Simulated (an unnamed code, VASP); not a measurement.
## InAg2I3: VASP beside the unnamed code

```
In Ag I
1.0
     6.06429    0.00000    0.00000
    -3.03215    5.25183    0.00000
     0.00000    0.00000   10.70189
In Ag I
1 2 3
Direct
  0.00000 0.00000 0.50000
  0.00000 0.00000 0.25005
  0.00000 0.00000 0.74995
  0.33333 0.66667 0.50000
  0.66667 0.33333 0.50000
  0.00000 0.00000 0.00000
```

Alike in both runs: functional PBE; k mesh 6 × 6 × 4; occupations gaussian, width 0.1 eV; no spin polarisation.

The unnamed code relaxed the structure, and its values are those at the end. VASP's run is a single point on that final structure, the one shown.

|  | VASP | unnamed code |
| --- | --- | --- |
| version | VASP 6.6.1 | unnamed code |
| potentials or method | VASP PAW PBE potentials, release 64 (In_d, Ag, I) | scalar-relativistic, plane waves, PAW |
| plane-wave cutoff (eV) | 520 | 420 |
| valence electrons in the cell | 56 | 102 |

The unnamed code gave:

| Property | Result |
| --- | --- |
| gap on the k mesh at the Fermi level (eV) | none |
| pressure (GPa) | 0.0 |
| rms of the force components (eV/Å) | 0.001 |

Task: Which values does VASP return?

Result: gap on the k mesh at the Fermi level (eV): none; pressure (GPa): 0.0; rms of the force components (eV/Å): 0.005.

A gap of «none» marks a metal or a gap that the smearing closes. VASP's potentials hold 56 valence electrons a cell and the unnamed code's 102, so a difference there can come from the potentials and not from the codes.

Neither program's run includes spin-orbit coupling.

Run times:

|  | VASP | unnamed code |
| --- | --- | --- |
| wall time | not given | 53 s |
| run on | 1 core | 1 thread |
| processor | virtual AMD Turin | Intel Xeon Platinum 8581C (Emerald Rapids) |
| launch command | `mpirun -np 1 vasp_std > vasp.out` | `dft run input.yaml --threads 1 --pin off --max-ram 2560MiB --backend cpu --events-out ev --progress --plain --runs-dir out` |

Each time is that of a single run on a host shared with other jobs, which can slow it. The unnamed code's time covers its whole relaxation, of 4 steps. The unnamed code was a development build.
